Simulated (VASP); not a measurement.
Here is a VASP 6.6.1 calculation.

File INCAR:

```
SYSTEM = Ti3SiN
PREC     = Accurate       ! precision mode
ENCUT    = 520            ! plane-wave cutoff, eV
EDIFF    = 1E-6           ! SCF threshold, eV
ISMEAR   = 0              ! smearing method
SIGMA    = 0.1            ! smearing width, eV
LREAL    = .FALSE.        ! projectors in reciprocal space
LASPH    = .TRUE.         ! aspherical terms in the spheres
NELM     = 150            ! most SCF steps
ALGO     = Normal         ! electronic algorithm
ISIF     = 2              ! what is computed and relaxed
LWAVE    = .FALSE.        ! write WAVECAR
LCHARG   = .FALSE.        ! write CHGCAR
ISPIN    = 2              ! spin polarisation
MAGMOM   = 1 -1 1 0 0     ! initial moments
LORBIT   = 11             ! projections on sites
LMAXMIX  = 4              ! l up to which the mixer works
GGA      = PE             ! functional
NBANDS   = 34             ! bands
```

KPOINTS

```
Automatic mesh
0
G
  4 4 4
  0 0 0
```

Contents of POSCAR:

```
Ti3SiN
1.0
    3.9504898300      0.0000000000      0.0000000000
    0.0000000000      3.9504898300      0.0000000000
    0.0000000000      0.0000000000      3.9504898300
Ti Si N
3 1 1
Direct
    0.5000000000      0.0000000000      0.0000000000
    0.0000000000      0.5000000000      0.0000000000
    0.0000000000      0.0000000000      0.5000000000
    0.5000000000      0.5000000000      0.5000000000
    0.0000000000      0.0000000000      0.0000000000
```

Potentials or basis: VASP PAW PBE potentials, release 64 (Ti_sv, Si, N).

Run with:

```sh
$ cat potpaw_PBE.64/Ti_sv/POTCAR potpaw_PBE.64/Si/POTCAR potpaw_PBE.64/N/POTCAR > POTCAR
$ mpirun -np 1 vasp_std > vasp.out
```

(1) What does it give for the net moment?

(2) Estimate the pressure.

## Answers

(1) 0.62 μB per cell.

(2) 20.7 GPa.

Caveat: the k points lie up to 0.40 Å⁻¹ apart; a moment this small can come from the mesh or the smearing.

Timing: the PBE single point behind this (5 atoms in its input) took 86 s of wall time on one MPI rank of Intel Xeon Platinum 8488C (Sapphire Rapids). The host was shared with other jobs.
